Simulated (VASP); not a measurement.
# BeZn2Se3 (P3m1) in VASP: a series of runs

The runs below take BeZn2Se3 through single point, with PBE.

All numbers are computed with VASP 6.6.1; they aren't measurements. Logs are shortened: lines on timing, memory, paths and dates and some standing lists are left out, and cuts for length are marked.

### Step 1. The cell of the first run

Symmetry: P3m1, No. 156, trigonal system. Conventional cell: a = 3.935 Å, b = 3.935 Å, c = 9.629 Å, α = 90.00°, β = 90.00°, γ = 120.00°. Be (site symmetry 3m) has 4 Se at 2.23 to 2.36 Å within 2.9 Å. Within 3.2 Å of Zn (site symmetry 3m) lie 4 Se at 2.44 to 2.46 Å. Within 3.2 Å of Zn (site symmetry 3m) lie 4 Se at 2.45 to 2.47 Å. Se (site symmetry 3m) has 1 Be at 2.23 Å and 3 Zn at 2.44 Å within 2.9 Å. Within 3.1 Å of Se (site symmetry 3m) lie 3 Be at 2.36 Å and 1 Zn at 2.47 Å. Within 3.2 Å of Se (site symmetry 3m) lie 4 Zn at 2.45 to 2.46 Å.

### Step 2. Single point, PBE

INCAR

```
PREC = Accurate
ENCUT = 600
EDIFF = 1E-6
ISMEAR = 0
SIGMA = 0.15
LREAL = F
LASPH = T
NELM = 120
ALGO = Normal
ISIF = 2
LWAVE = F
LCHARG = T
GGA = PE
LELF = T
LVHAR = T
NBANDS = 31
GGA_COMPAT = F
```

KPOINTS

```
Automatic mesh
0
Gamma
  4 4 2
```

POSCAR

```
BeZn2Se3
1.0
    3.9351773525      0.0000000000      0.0000000000
   -1.9675886762      3.4079635556      0.0000000000
    0.0000000000      0.0000000000      9.6292114537
Be Zn Se
1 2 3
Direct
    0.0000000000      0.0000000000      0.0010653175
    0.3333333333      0.6666666667      0.3259604338
    0.6666666667      0.3333333333      0.6759542708
    0.0000000000      0.0000000000      0.2324152803
    0.6666666667      0.3333333333      0.9329787895
    0.3333333333      0.6666666667      0.5816259082
```

Potentials or basis: VASP PAW PBE potentials, release 64 (Be, Zn, Se).

The run is started by

```bash
$ cat potpaw_PBE.64/Be/POTCAR potpaw_PBE.64/Zn/POTCAR potpaw_PBE.64/Se/POTCAR > POTCAR
$ mpirun -np 1 vasp_std > vasp.out
```

OUTCAR:

```text
PREC = Accurate
   ENCUT = 600
   EDIFF = 1E-6
   ISMEAR = 0
   LREAL = F
   LASPH = T
   NELM = 120
   ISIF = 2
   GGA = PE

 ion  position               nearest neighbor table
   1  0.000  0.000  0.001-   4 2.23   5 2.36   5 2.36   5 2.36
   2  0.333  0.667  0.326-   4 2.44   4 2.44   4 2.44   6 2.46
   3  0.667  0.333  0.676-   6 2.45   6 2.45   6 2.45   5 2.47
   4  0.000  0.000  0.232-   1 2.23   2 2.44   2 2.44   2 2.44
   5  0.667  0.333  0.933-   1 2.36   1 2.36   1 2.36   3 2.47
   6  0.333  0.667  0.582-   3 2.45   3 2.45   3 2.45   2 2.46

  LATTYP: Found a hexagonal cell.
 ALAT       =     3.9351773525
 C/A-ratio  =     2.4469574281

  Lattice vectors:

 A1 = (   3.9351773525,   0.0000000000,   0.0000000000)
 A2 = (  -1.9675886762,   3.4079635556,   0.0000000000)
 A3 = (   0.0000000000,   0.0000000000,   9.6292114537)

Analysis of symmetry for initial positions (statically):
=====================================================================
 Subroutine PRICEL returns:
 Original cell was already a primitive cell.

 Routine SETGRP: Setting up the symmetry group for a
 hexagonal supercell.

 Subroutine GETGRP returns: Found  6 space group operations
 (whereof  6 operations were pure point group operations)
 out of a pool of 24 trial point group operations.

The static configuration has the point symmetry C_3v.

Analysis of symmetry for dynamics (positions and initial velocities):
=====================================================================
 Subroutine PRICEL returns:
 Original cell was already a primitive cell.

 Routine SETGRP: Setting up the symmetry group for a
 hexagonal supercell.

 Subroutine GETGRP returns: Found  6 space group operations
 (whereof  6 operations were pure point group operations)
 out of a pool of 24 trial point group operations.

The dynamic configuration has the point symmetry C_3v.

 Subroutine INISYM returns: Found  6 space group operations
 (whereof  6 operations are pure point group operations),
 and found     1 'primitive' translations

----------------------------------------------------------------------------------------

                                     Primitive cell
[... 80 lines left out ...]
   ENCUT  =  600.0 eV  44.10 Ry    6.64 a.u.   7.86  7.86 19.23*2*pi/ulx,y,z
   NELM   =    120;   NELMIN=  2; NELMDL= -5     # of ELM steps
   EDIFF  = 0.1E-05   stopping-criterion for ELM
   LREAL  =      F    real-space projection
   EDIFFG = 0.1E-04   stopping-criterion for IOM
   NSW    =      0    number of steps for IOM
   IBRION =     -1    ionic relax: 0-MD 1-quasi-New 2-CG
   NFREE  =      0    steps in history (QN), initial steepest desc. (CG)
   ISIF   =      2    stress and relaxation
   ISYM   =      2    0-nonsym 1-usesym 2-fastsym
   POTIM  = 0.5000    time-step for ionic-motion
   TEBEG  =    0.0;   TEEND  =   0.0 temperature during run
   PSTRESS=    0.0 pullay stress
   NELECT =      44.0000    total number of electrons
   NUPDOWN=      -1.0000    fix difference up-down
   EMIN   =  10.00;   EMAX   =-10.00  energy-range for DOS
   EFERMI =   0.00;   METHOD = LEGACY
   ISMEAR =     0;   SIGMA  =   0.15  broadening in eV -4-tet -1-fermi 0-gaus
   EFERMI_NEDOS =   21; number of points for ismear=-14 and -15
   IALGO  =     38    algorithm
   IMIX   =      4    mixing-type and parameters
     AMIX     =   0.40;   BMIX     =  1.00
     AMIX_MAG =   1.60;   BMIX_MAG =  1.00
  volume/ion in A,a.u.               =      21.52       145.24
  Fermi-wavevector in a.u.,A,eV,Ry     =   1.143429  2.160767 17.788652  1.307429
  Thomas-Fermi vector in A             =   2.280124
   LORBIT       =      0    0 simple, 1 ext, 2 COOP (PROOUT), +10 PAW based schemes
   GGA     = PE    functional components
   LHFCALC =     F    Hartree Fock is set to
   AEXX    =    0.0000 exact exchange contribution
   IVDW    =     0    specifies the selected vdW correction
   LEPSILON=     F    determine dielectric tensor
   LRPA    =     F    only Hartree local field effects (RPA)
 non-spin polarized calculation
 Gauss-broadening in eV      SIGMA  =   0.15
  energy-cutoff  :      600.00
  volume of cell :      129.14
 maximum number of plane-waves:      4344
 NGX is ok and might be reduce to    32
   NGX = 15   NGY = 15   NGZ = 39

 number of electron      44.0000002 magnetization

 Free energy of the ion-electron system (eV)
  ---------------------------------------------------
  ext. energy  EPLUGINS =         0.00000000
  ---------------------------------------------------
  free energy    TOTEN  =       -20.58537388 eV

  energy without entropy =      -20.58537388  energy(sigma->0) =      -20.58537388

 E-fermi :   2.6279     XC(G=0):  -9.2190

 val. band max:        1.9748083397   @ k =   0.0000   0.0000   0.0000
 cond. band min:       3.7252661522   @ k =   0.0000   0.0000   0.0000
 fundamental gap:      1.7504578125
 Fermi energy:         2.6279003283

 k-point     1 :       0.0000    0.0000    0.0000
  band No.  band energies     occupation
      1     -11.3873      2.00000
      2     -10.8153      2.00000
      3     -10.6001      2.00000
      4      -4.5761      2.00000
      5      -4.5761      2.00000
      6      -4.5674      2.00000
[... 261 lines left out ...]
     30       8.5464      0.00000
     31       9.1668      0.00000

------------------------ aborting loop because EDIFF is reached ----------------------------------------

  FORCE on cell =-STRESS in cart. coord.  units (eV):
  Direction    XX          YY          ZZ          XY          YZ          ZX
  --------------------------------------------------------------------------------------
  -------------------------------------------------------------------------------------
  Total        0.1785900      0.1785900      0.0634974      0.0000000      0.0000000      0.0000000
  in kB        2.2157351      2.2157351      0.7878006      0.0000000      0.0000000      0.0000000
  external PRESSURE =       1.7397569 kB  Pullay stress =       0.0000000 kB

 VOLUME and BASIS-vectors are now :
 -----------------------------------------------------------------------------
  energy-cutoff  :      600.00
  volume of cell :      129.14
      direct lattice vectors                 reciprocal lattice vectors
     3.935177352  0.000000000  0.000000000     0.254118153  0.146715184  0.000000000
    -1.967588676  3.407963556  0.000000000     0.000000000  0.293430368  0.000000000
     0.000000000  0.000000000  9.629211454     0.000000000  0.000000000  0.103850664

 POSITION                                       TOTAL-FORCE (eV/Angst)
 -----------------------------------------------------------------------------------
      0.00000      0.00000      0.01026         0.000000     -0.000000      0.007502
     -0.00000      2.27198      3.13874         0.000000     -0.000000      0.015747
      1.96759      1.13599      6.50891         0.000000      0.000000      0.019118
      0.00000      0.00000      2.23798         0.000000     -0.000000     -0.022199
      1.96759      1.13599      8.98385        -0.000000     -0.000000     -0.005306
     -0.00000      2.27198      5.60060        -0.000000     -0.000000     -0.014861
 -----------------------------------------------------------------------------------
    total drift:                               -0.000001     -0.000001      0.001421

  FREE ENERGIE OF THE ION-ELECTRON SYSTEM (eV)
  ---------------------------------------------------
  free  energy   TOTEN  =       -20.5853738778 eV

  energy  without entropy=      -20.5853738778  energy(sigma->0) =      -20.58537388
```

stdout:

```text
POSCAR found type information on POSCAR BeZnSe
 POSCAR found :  3 types and       6 ions
 scaLAPACK will be used
 LDA part: xc-table for (Slater+PW92), standard interpolation
 POSCAR, INCAR and KPOINTS ok, starting setup
 FFT: planning ... GRIDC
 FFT: planning ... GRID_SOFT
 FFT: planning ... GRID
 WAVECAR not read
 entering main loop
```

It took 56 s on 1 thread of Intel Xeon 8481C, shared host; peak memory 0.28 GiB.

Results:

```
Free energy            : -20.5854 eV
Pressure               : 0.2 GPa
Largest force          : 0.022 eV/Å
Band gap on the k mesh : 1.75 eV
```

Forces on the atoms (eV/Å):
```
Be   0.000  0.000  0.008
Zn   0.000  0.000  0.016
Zn   0.000  0.000  0.019
Se   0.000  0.000 -0.022
Se   0.000  0.000 -0.005
Se   0.000  0.000 -0.015
```

Stress tensor (GPa, compression positive):
```
0.22 0.00 0.00
0.00 0.22 0.00
0.00 0.00 0.08
```

Levels at points of the mesh, in eV from the valence-band top:
```csv
k point,band 18,band 19,band 20,band 21,band 22,band 23,band 24,band 25,band 26,band 27
"(0.00, 0.00, 0.00)",-0.55,-0.55,-0.20,0.00,0.00,1.75,2.95,3.12,4.85,4.85
"(0.50, 0.00, 0.00)",-2.45,-2.08,-2.02,-1.41,-1.18,2.67,3.46,3.76,3.96,5.61
"(0.00, 0.00, 0.50)",-1.32,-0.38,-0.38,-0.16,-0.16,2.77,2.94,3.03,4.93,4.93
"(0.50, 0.00, 0.50)",-2.78,-2.40,-1.78,-1.04,-0.88,2.71,3.08,3.69,4.49,5.03
```

Caveat: the k points lie up to 0.46 Å⁻¹ apart.

### Step 3. Single point, PBE

This run uses another cell than the first one, of 21.61 Å³/atom.

INCAR

```
SYSTEM = BeZn2Se3
PREC = Accurate
ENCUT = 600
EDIFF = 1E-6
ISMEAR = 0
SIGMA = 0.15
LREAL = .False.
LASPH = .True.
NELM = 120
ALGO = Normal
ISIF = 2
LWAVE = .False.
LCHARG = .True.
GGA = PE
LELF = .True.
LVHAR = .True.
NBANDS = 31
GGA_COMPAT = .False.
```

KPOINTS

```
Automatic mesh
0
Gamma
  4 4 2
  0 0 0
```

POSCAR

```
BeZn2Se3
1.0
    3.9345369114      0.0000000028      0.0000000000
   -1.9672684582      3.4074089160      0.0000000000
    0.0000000000      0.0000000000      9.6717067576
Be Zn Se
1 2 3
Direct
    0.3333333333      0.6666666667      0.6684469043
    0.0000000000      0.0000000000      0.9933436171
    0.6666666667      0.3333333333      0.3426989777
    0.0000000000      0.0000000000      0.2476169945
    0.6666666667      0.3333333333      0.5988080521
    0.3333333333      0.6666666667      0.8990864843
```

Potentials or basis: VASP PAW PBE potentials, release 64 (Be, Zn, Se).

The run is started by

```bash
$ cat potpaw_PBE.64/Be/POTCAR potpaw_PBE.64/Zn/POTCAR potpaw_PBE.64/Se/POTCAR > POTCAR
$ mpirun -np 1 vasp_std > vasp.out
```

Wall time 44 s (1 thread of Intel Xeon 8481C, shared host); peak memory 0.28 GiB.

Results (log left out):

```yaml
Free_energy: -20.5846 eV
Pressure: -0.1 GPa
Largest_force: 0.049 eV/Å
Band_gap_on_the_k_mesh: 1.72 eV
```

Forces in eV/Å, atoms in the order of the input:
```
Be   0.000  0.000 -0.030
Zn   0.000  0.000 -0.027
Zn   0.000  0.000  0.002
Se   0.000  0.000  0.032
Se   0.000  0.000  0.049
Se   0.000  0.000 -0.025
```

Stress tensor (GPa, compression positive):
```
 0.06  0.00  0.00
 0.00  0.06  0.00
 0.00  0.00 -0.35
```

Levels at points of the mesh, in eV from the valence-band top:
| k point | band 18 | band 19 | band 20 | band 21 | band 22 | band 23 | band 24 | band 25 | band 26 | band 27 |
| --- | --- | --- | --- | --- | --- | --- | --- | --- | --- | --- |
| (0.00, 0.00, 0.00) | -0.55 | -0.55 | -0.24 | 0.00 | 0.00 | 1.72 | 2.96 | 3.13 | 4.86 | 4.86 |
| (0.50, 0.00, 0.00) | -2.46 | -2.09 | -2.04 | -1.40 | -1.18 | 2.67 | 3.45 | 3.72 | 3.95 | 5.61 |
| (0.00, 0.00, 0.50) | -1.29 | -0.38 | -0.38 | -0.15 | -0.15 | 2.77 | 2.94 | 3.02 | 4.94 | 4.94 |
| (0.50, 0.00, 0.50) | -2.78 | -2.37 | -1.77 | -1.06 | -0.88 | 2.67 | 3.11 | 3.70 | 4.44 | 4.98 |

Caveat: the k points lie up to 0.46 Å⁻¹ apart.
